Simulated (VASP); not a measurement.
Runs of VASP 6.6.1 on AgCl. The structure is that of space group Pm-3m (No. 221), or close to it. The cells are those of the table. 

| task | level | potentials or basis | cell | k mesh | cutoff (eV) | smearing | gap on the mesh (eV) | pressure (GPa) |
| --- | --- | --- | --- | --- | --- | --- | --- | --- |
| relaxation of cell and atoms | r2SCAN | VASP PAW PBE potentials, release 64 (Ag, Cl) | relaxed from a = 3.431 Å, 2 atoms | 6 × 6 × 6 | 600 | fermi-dirac 0.02 eV | 1.19 | 0.0 |
| single point | r2SCAN | VASP PAW PBE potentials, release 64 (Ag, Cl) | a = 3.396 Å, 2 atoms | 8 × 8 × 8 | 520 | gaussian 0.01 eV | 1.19 | -0.1 |
| dielectric tensor | PBE | VASP PAW PBE potentials, release 64 (Ag, Cl) | a = 3.396 Å, 2 atoms | 6 × 6 × 6 | 520 | gaussian 0.01 eV | 0.58 | - |
| single point | LDA | VASP PAW LDA potentials, release 64 (Ag, Cl) | a = 3.396 Å, 2 atoms | 8 × 8 × 8 | 520 | gaussian 0.01 eV | 0.32 | (a) |

Alike in all rows: no spin polarisation.

**Question.** Fill in the values left out.

**Answer.** (a) -6.3.

Caveats: the structure was generated, so it needn't be the stable form of AgCl; the PAW data sets were made with another functional, which shifts forces and pressure a little (at least some runs); semilocal functionals underestimate gaps, and a narrow one can read as zero (at least some runs); the gap is small at this level, which inflates the dielectric constant (at least some runs); the cell stands under tension (at least some runs).

A k mesh can miss the band edges, and the runs leave out spin-orbit coupling on Ag.

Run times: 4 timed runs behind this (inputs of 2 atoms) took 20 s to 1.7 min of wall time each, on one MPI rank of AMD EPYC 9755. For example: LDA single point, 20 s; r2SCAN single point, 76 s; r2SCAN cell relaxation, 1.7 min. Launch command: `mpirun -np 1 vasp_std > vasp.out`. Each time covers all that its run computed. The hosts were shared with other jobs, which can slow a run.
